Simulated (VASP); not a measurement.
# F (P6/mmm) in VASP: relaxation of cell and atoms with PBE

Aim: the relaxation of cell and atoms of F with PBE.

Everything below comes from runs of VASP 6.6.1. Logs are shortened: lines on timing, memory, paths and dates and some standing lists are left out, and cuts for length are marked.

**1. The cell of the first run**

The structure is hexagonal, space group P6/mmm (No. 191). Conventional cell: a = 2.160 Å, b = 2.160 Å, c = 2.030 Å, α = 90.00°, β = 90.00°, γ = 120.00°. Within 2.7 Å of F (site symmetry 6/mmm) lie 8 F at 2.03 to 2.16 Å.

**2. Relaxation of cell and atoms, PBE, target pressure 23 GPa, at which the enthalpy is minimised**

File INCAR:

```
  PREC = Accurate
  ENCUT = 1350
  EDIFF = 1E-7
  ISMEAR = -1
  SIGMA = 0.08
  LREAL = F
  LASPH = T
  NELM = 120
  ALGO = Normal
  ISIF = 3
  LWAVE = F
  LCHARG = F
  GGA = PE
  IBRION = 2
  NSW = 60
  EDIFFG = -0.005
  PSTRESS = 230.0
  GGA_COMPAT = F
  NELMIN = 4
```

File KPOINTS:

```
Automatic mesh
0
Gamma
  19 19 17
```

File POSCAR:

```
F
1.0
    2.1598445172      0.0000000000      0.0000000000
   -1.0799222586      1.8704802201      0.0000000000
    0.0000000000      0.0000000000      2.0302538461
F
1
Direct
    0.0000000000      0.0000000000      0.0000000000
```

Potentials or basis: VASP PAW PBE potentials, release 64 (F_h).

Started as:

```
$ cat potpaw_PBE.64/F_h/POTCAR > POTCAR
$ mpirun -np 1 vasp_std > vasp.out
```

OUTCAR:

```text
PREC = Accurate
   ENCUT = 1350
   EDIFF = 1E-7
   ISMEAR = -1
   LREAL = F
   LASPH = T
   NELM = 120
   ISIF = 3
   GGA = PE
   IBRION = 2
   NSW = 60
   EDIFFG = -0.005
   PSTRESS = 230.0
   NELMIN = 4

 ion  position               nearest neighbor table
   1  0.000  0.000  0.000-

  LATTYP: Found a hexagonal cell.
 ALAT       =     2.1598445172
 C/A-ratio  =     0.9400000000

  Lattice vectors:

 A1 = (   2.1598445172,   0.0000000000,   0.0000000000)
 A2 = (  -1.0799222586,   1.8704802201,   0.0000000000)
 A3 = (   0.0000000000,   0.0000000000,   2.0302538461)

Analysis of symmetry for initial positions (statically):
=====================================================================
 Subroutine PRICEL returns:
 Original cell was already a primitive cell.

 Routine SETGRP: Setting up the symmetry group for a
 hexagonal supercell.

 Subroutine GETGRP returns: Found 24 space group operations
 (whereof 24 operations were pure point group operations)
 out of a pool of 24 trial point group operations.

The static configuration has the point symmetry D_6h.

Analysis of symmetry for dynamics (positions and initial velocities):
=====================================================================
 Subroutine PRICEL returns:
 Original cell was already a primitive cell.

 Routine SETGRP: Setting up the symmetry group for a
 hexagonal supercell.

 Subroutine GETGRP returns: Found 24 space group operations
 (whereof 24 operations were pure point group operations)
 out of a pool of 24 trial point group operations.

The dynamic configuration has the point symmetry D_6h.

 Subroutine INISYM returns: Found 24 space group operations
 (whereof 24 operations are pure point group operations),
 and found     1 'primitive' translations

----------------------------------------------------------------------------------------

                                     Primitive cell

  volume of cell :       8.2021

  direct lattice vectors                    reciprocal lattice vectors
     2.159844517  0.000000000  0.000000000     0.462996291  0.267311033  0.000000000
    -1.079922259  1.870480220  0.000000000     0.000000000  0.534622066  0.000000000
     0.000000000  0.000000000  2.030253846     0.000000000  0.000000000  0.492549245

  length of vectors
     2.159844517  2.159844517  2.030253846     0.534622066  0.534622066  0.492549245

  position of ions in fractional coordinates (direct lattice)
     0.000000000  0.000000000  0.000000000

  ion indices of the primitive-cell ions
   primitive index   ion index
                 1           1

----------------------------------------------------------------------------------------

 KPOINTS: Automatic mesh

Automatic generation of k-mesh.
 Grid dimensions read from file:
 generate k-points for:   19   19   17

 Generating k-lattice:

  Cartesian coordinates                     Fractional coordinates (reciprocal lattice)
     0.024368226  0.014069002  0.000000000     0.052631579 -0.000000000  0.000000000
     0.000000000  0.028138003  0.000000000     0.000000000  0.052631579  0.000000000
     0.000000000  0.000000000  0.028973485     0.000000000  0.000000000  0.058823529

  Length of vectors
     0.028138003  0.028138003  0.028973485

  Shift w.r.t. Gamma in fractional coordinates (k-lattice)
     0.000000000  0.000000000  0.000000000

 Subroutine IBZKPT returns following result:
 ===========================================

 Found    360 irreducible k-points:

 Following reciprocal coordinates:
            Coordinates               Weight
  0.000000  0.000000  0.000000      1.000000
  0.052632  0.000000  0.000000      6.000000
  0.105263  0.000000  0.000000      6.000000
  0.157895  0.000000  0.000000      6.000000
  0.210526 -0.000000  0.000000      6.000000
  0.263158  0.000000  0.000000      6.000000
[... 16 lines left out ...]
  0.263158  0.105263  0.000000     12.000000
  0.315789  0.105263  0.000000     12.000000
 [... further k-points ...]
   k-points           NKPTS =    360   k-points in BZ     NKDIM =    360   number of bands    NBANDS=      7
   number of dos      NEDOS =    301   number of ions     NIONS =      1
   total plane-waves  NPLWV =  18816
   dimension x,y,z NGX =    28 NGY =   28 NGZ =   24
   dimension x,y,z NGXF=    56 NGYF=   56 NGZF=   48
   ions per type =               1
   NGX,Y,Z   is equivalent  to a cutoff of  21.55, 21.55, 19.65 a.u.
   NGXF,Y,Z  is equivalent  to a cutoff of  43.10, 43.10, 39.30 a.u.
 SYSTEM =  unknown system
   PREC   = accura    normal or accurate (medium, high low for compatibility)
   ISTART =      0    job   : 0-new  1-cont  2-samecut
   ICHARG =      2    charge: 1-file 2-atom 10-const
   ISPIN  =      1    spin polarized calculation?
   LNONCOLLINEAR =      F non collinear calculations
   LSORBIT =      F    spin-orbit coupling
   LASPH  =      T    aspherical Exc in radial PAW
   ENCUT  = 1350.0 eV  99.22 Ry    9.96 a.u.   6.47  6.47  6.08*2*pi/ulx,y,z
   NELM   =    120;   NELMIN=  4; NELMDL= -5     # of ELM steps
   EDIFF  = 0.1E-06   stopping-criterion for ELM
   LREAL  =      F    real-space projection
   EDIFFG = -.5E-02   stopping-criterion for IOM
   NSW    =     60    number of steps for IOM
   IBRION =      2    ionic relax: 0-MD 1-quasi-New 2-CG
   NFREE  =      1    steps in history (QN), initial steepest desc. (CG)
   ISIF   =      3    stress and relaxation
   ISYM   =      2    0-nonsym 1-usesym 2-fastsym
   POTIM  = 0.5000    time-step for ionic-motion
   TEBEG  =    0.0;   TEEND  =   0.0 temperature during run
   PSTRESS=  230.0 pullay stress
   NELECT =       7.0000    total number of electrons
   NUPDOWN=      -1.0000    fix difference up-down
   EMIN   =  10.00;   EMAX   =-10.00  energy-range for DOS
   EFERMI =   0.00;   METHOD = LEGACY
   ISMEAR =    -1;   SIGMA  =   0.08  broadening in eV -4-tet -1-fermi 0-gaus
   EFERMI_NEDOS =   21; number of points for ismear=-14 and -15
   IALGO  =     38    algorithm
   IMIX   =      4    mixing-type and parameters
     AMIX     =   0.40;   BMIX     =  1.00
     AMIX_MAG =   1.60;   BMIX_MAG =  1.00
  volume/ion in A,a.u.               =       8.20        55.35
  Fermi-wavevector in a.u.,A,eV,Ry     =   1.552860  2.934479 32.808721  2.411373
  Thomas-Fermi vector in A             =   2.657174
   LORBIT       =      0    0 simple, 1 ext, 2 COOP (PROOUT), +10 PAW based schemes
   GGA     = PE    functional components
   LHFCALC =     F    Hartree Fock is set to
   AEXX    =    0.0000 exact exchange contribution
   IVDW    =     0    specifies the selected vdW correction
   LEPSILON=     F    determine dielectric tensor
   LRPA    =     F    only Hartree local field effects (RPA)
 conjugate gradient relaxation of ions
 non-spin polarized calculation
  energy-cutoff  :     1350.00
  volume of cell :        8.20
 maximum number of plane-waves:       960
 NGX is ok and might be reduce to    28

--------------------------------------- Ionic step        1  -------------------------------------------

 number of electron       7.0000000 magnetization

 Free energy of the ion-electron system (eV)
  ---------------------------------------------------
  ext. energy  EPLUGINS =         0.00000000
  ---------------------------------------------------
  free energy    TOTEN  =        -0.84654937 eV

  energy without entropy =       -0.81668171  energy(sigma->0) =       -0.83161554

------------------------ aborting loop because EDIFF is reached ----------------------------------------

  FORCE on cell =-STRESS in cart. coord.  units (eV):
  Direction    XX          YY          ZZ          XY          YZ          ZX
  --------------------------------------------------------------------------------------
  -------------------------------------------------------------------------------------
  Total        1.7343579      1.7343579     -0.0004875      0.0000000      0.0000000      0.0000000
  in kB      338.7843531    338.7843531     -0.0952289      0.0000000      0.0000000      0.0000000
  external PRESSURE =      -4.1755076 kB  Pullay stress =     230.0000000 kB
[... 584 lines left out ...]
 k-point    24 :       0.3158    0.1053    0.0000
  band No.  band energies     occupation
      1     -24.1960      2.00000
      2      -5.5286      2.00000
      3      -3.0950      2.00000
      4       4.2680      0.00000
      5      17.4891      0.00000
      6      20.8545      0.00000
      7      34.2114      0.00000

 [... further k-points ...]

[... ionic steps 4 to 9 ...]

--------------------------------------- Ionic step       10  -------------------------------------------

 number of electron       6.9999998 magnetization

------------------------ aborting loop because EDIFF is reached ----------------------------------------

  FORCE on cell =-STRESS in cart. coord.  units (eV):
  Direction    XX          YY          ZZ          XY          YZ          ZX
  --------------------------------------------------------------------------------------
  -------------------------------------------------------------------------------------
  Total        1.1652812      1.1652812      0.0614394      0.0000000      0.0000000      0.0000000
  in kB      207.7647233    207.7647233     10.9543945      0.0000000      0.0000000      0.0000000
  external PRESSURE =     -87.8387196 kB  Pullay stress =     230.0000000 kB
[... 59 lines left out ...]
  enthalpy is  TOTEN    =        -0.0755079996 eV   P V=        1.2430460973

--------------------------------------- Ionic step       12  -------------------------------------------

 number of electron       6.9999998 magnetization

 Free energy of the ion-electron system (eV)
  ---------------------------------------------------
  ext. energy  EPLUGINS =         0.00000000
  ---------------------------------------------------
  free energy    TOTEN  =        -1.31810198 eV

  energy without entropy =       -1.30509852  energy(sigma->0) =       -1.31160025

 E-fermi :  -0.1674     XC(G=0): -10.8888

 val. band max:       -0.1742744769   @ k =   0.4211  -0.0000   0.4706
 cond. band min:      -0.1578974852   @ k =   0.1053   0.0526   0.4706
 fundamental gap:      0.0163769918
 Fermi energy:        -0.1673743350

 k-point     1 :       0.0000    0.0000    0.0000
  band No.  band energies     occupation
      1     -25.0918      2.00000
      2      -2.2495      2.00000
      3      -2.2495      2.00000
      4       3.6055      0.00000
      5      12.2511      0.00000
      6      29.7567      0.00000
      7      29.7567      0.00000
[... 258 lines left out ...]
  FREE ENERGIE OF THE ION-ELECTRON SYSTEM (eV)
  ---------------------------------------------------
  free  energy   TOTEN  =        -1.3181019751 eV

  energy  without entropy=       -1.3050985157  energy(sigma->0) =       -1.31160025

  enthalpy is  TOTEN    =        -0.0755098452 eV   P V=        1.2425921298

 reached required accuracy - stopping structural energy minimisation
```

Run time: 3 min. Hardware: 1 thread of Intel Xeon 6975P-C (Granite Rapids), shared host; peak memory 0.2 GiB.

Results:

| Item | Value |
| --- | --- |
| Free energy | -1.3181 eV |
| Relaxed volume | 8.66 Å³/atom |
| Relaxed cell | a = 2.453 Å, b = 2.453 Å, c = 1.661 Å, α = 90.00°, β = 90.00°, γ = 120.00° |
| Space group after relaxing (to 0.1 Å) | P6/mmm (No. 191) |
| Energy change on relaxing (the run minimises the enthalpy) | -471.6 meV/atom |
| Ionic steps | 12 |
| Pressure after relaxing | 23.1 GPa |
| Band gap on the k mesh | zero (an odd number of electrons rules out a gap without spin polarisation) |

Stress tensor (GPa, compression positive):
```
23.09  0.00  0.00
 0.00 23.09  0.00
 0.00  0.00 22.99
```

Step by step:
```tsv
step	energy change (eV)	largest force (eV/Å)	pressure (GPa)	volume (Å³)
1	0.0000	0.0000	22.58	8.20
2	-0.1242	0.0000	21.27	8.16
3	-0.3277	0.0000	31.54	7.95
4	4.0520	0.0000	306.38	6.99
5	-0.3306	0.0000	32.81	7.93
6	-0.3195	0.0000	40.94	7.86
7	-0.3308	0.0000	36.51	7.90
8	-0.4919	0.0000	25.02	8.89
9	-0.4443	0.0000	28.37	8.50
10	-0.4999	0.0000	14.22	8.99
11	-0.4720	0.0000	22.96	8.66
12	-0.4716	0.0000	23.06	8.66
```

Final structure:
```
F
1.0
     2.45331    0.00000    0.00000
    -1.22666    2.12463    0.00000
     0.00000    0.00000    1.66063
F
1
Direct
  0.00000 0.00000 0.00000
```

Levels at points of the mesh, in eV from the Fermi level:
```
           k point  band 1  band 2  band 3  band 4  band 5  band 6  band 7
(0.00, 0.00, 0.00)  -24.92   -2.08   -2.08    3.77   12.42   29.92   29.92
```

Caveat: the cell is relaxed towards a set pressure, so the run minimises the enthalpy, not the energy; a cell axis changed by over 15 % at a fixed basis, so the end point is rough; an odd number of electrons without spin polarisation forces a metal; a magnetic or distorted state may lie lower.
